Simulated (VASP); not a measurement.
Write the native input for VASP 6.6.1 that does the following.

* Task: single point
* Functional: PBE
* Potentials or basis: VASP PAW PBE potentials, release 64 (C)
* Cutoff: 520 eV
* k mesh: 8 × 8 × 2
* Occupations: gaussian, width 0.1 eV
* Spin: no spin polarisation
* Dipole correction: no
* Further INCAR settings: ALGO = Normal; EDIFF = 1e-07; NBANDS = 16

The structure of C lies in POSCAR:

```
C
1.0
    1.2334947957     -2.1364448297      0.0000000000
    1.2334947957      2.1364448297      0.0000000000
    0.0000000000      0.0000000000     12.0778543202
C
4
Direct
    0.9993704320      0.0006295680      0.7500009118
    0.0006295680      0.9993704320      0.2500009118
    0.6660285617      0.3339714383      0.7499990882
    0.3339714383      0.6660285617      0.2499990882
```

These files were run (other wordings do the same):

INCAR

```
SYSTEM = C
PREC = Accurate
ENCUT = 520
EDIFF = 1E-7
ISMEAR = 0
SIGMA = 0.1
LREAL = .False.
LASPH = .True.
NELM = 60
ALGO = Normal
ISIF = 2
LWAVE = .False.
LCHARG = .False.
GGA = PE
NBANDS = 16
```

KPOINTS

```
regular mesh
0
Gamma
  8 8 2
  0 0 0
```

Potentials or basis: VASP PAW PBE potentials, release 64 (C).

Launch:

```console
$ cat potpaw_PBE.64/C/POTCAR > POTCAR
$ mpirun -np 1 vasp_std > vasp.out
```

Results of the run:

```json
{
  "Pressure": "0.2 GPa"
}
```

Caveat: this functional lacks dispersion, which binds layers or chains, so the pressure and a relaxed spacing across them are unreliable.

Wall time 60 s on 1 thread of AMD EPYC 7R13 (shared host), peak memory 0.18 GiB.
